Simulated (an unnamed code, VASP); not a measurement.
CsCl: VASP beside the unnamed code

POSCAR

```
CsCl
1.0
    4.0848730701      0.0000000000      0.0000000000
    0.0000000000      4.0848730701      0.0000000000
    0.0000000000      0.0000000000      4.0848730701
Cs Cl
1 1
Direct
    0.0000000000      0.0000000000      0.0000000000
    0.5000000000      0.5000000000      0.5000000000
```

The input INCAR.step1:

```
SYSTEM = CsCl
ALGO = Normal ; EDIFF = 1E-5
ENCUT = 400 ; GGA = PE
GGA_COMPAT = .FALSE. ; ISIF = 2
ISMEAR = -1 ; LASPH = .TRUE.
LREAL = .FALSE. ; LWAVE = .TRUE.
NBANDS = 15 ; NELM = 120
PREC = Accurate ; SIGMA = 0.05
```

File INCAR.step2:

```
SYSTEM = CsCl
ALGO = Normal ; EDIFF = 1E-6
ENCUT = 400 ; GGA = PE
GGA_COMPAT = .FALSE. ; HFSCREEN = 0.2079
ISIF = 2 ; ISMEAR = -1
ISTART = 1 ; LASPH = .TRUE.
LCHARG = .TRUE. ; LELF = .TRUE.
LHFCALC = .TRUE. ; LREAL = .FALSE.
LVHAR = .TRUE. ; LWAVE = .FALSE.
NBANDS = 15 ; NELM = 120
PREC = Accurate ; PRECFOCK = Normal
SIGMA = 0.05
```

The input KPOINTS:

```
k-points
0
G
  4 4 4
  0 0 0
```

Input for the unnamed code:

```yaml
crystal:
  lattice:
    - [4.084873070119, 0.0, 0.0]
    - [0.0, 4.084873070119, 0.0]
    - [0.0, 0.0, 4.084873070119]
  atoms:
    - { symbol: Cs, position: [0.0, 0.0, 0.0] }
    - { symbol: Cl, position: [0.5, 0.5, 0.5] }
kpoints:
  mp_grid: { grid: [4, 4, 4] }
hamiltonian:
  xc: hse06
  pseudopotentials: { kind: paw }
scf:
  occupations: { method: fermi_dirac, width: 0.05 }
output:
  forces: true
  stress: true
  eigenvalues: true
```

Alike in both runs: task single point; functional HSE06; k mesh 4 × 4 × 4; occupations fermi-dirac, width 0.05 eV; no spin polarisation.

|  | VASP | unnamed code |
| --- | --- | --- |
| version | VASP 6.6.1 | unnamed-code development build |
| potentials or method | VASP PAW PBE potentials, release 64 (Cs_sv, Cl), cutoff 400 eV | plane waves, PAW datasets (generated soft set 1) |
| valence electrons in the cell | 16 | 16 |

```tsv
	VASP	unnamed code	unnamed code less VASP
gap on the k mesh at the Fermi level (eV)	6.65	6.66	+0.010
```

The functional is the same, so the differences come from potentials, cutoffs and numerics. The unnamed code's warnings: stress exchange threshold loose, stress scf threshold loose.

Spin-orbit coupling is off throughout.

Command: `mpirun -np 1 vasp_std > vasp.out`.
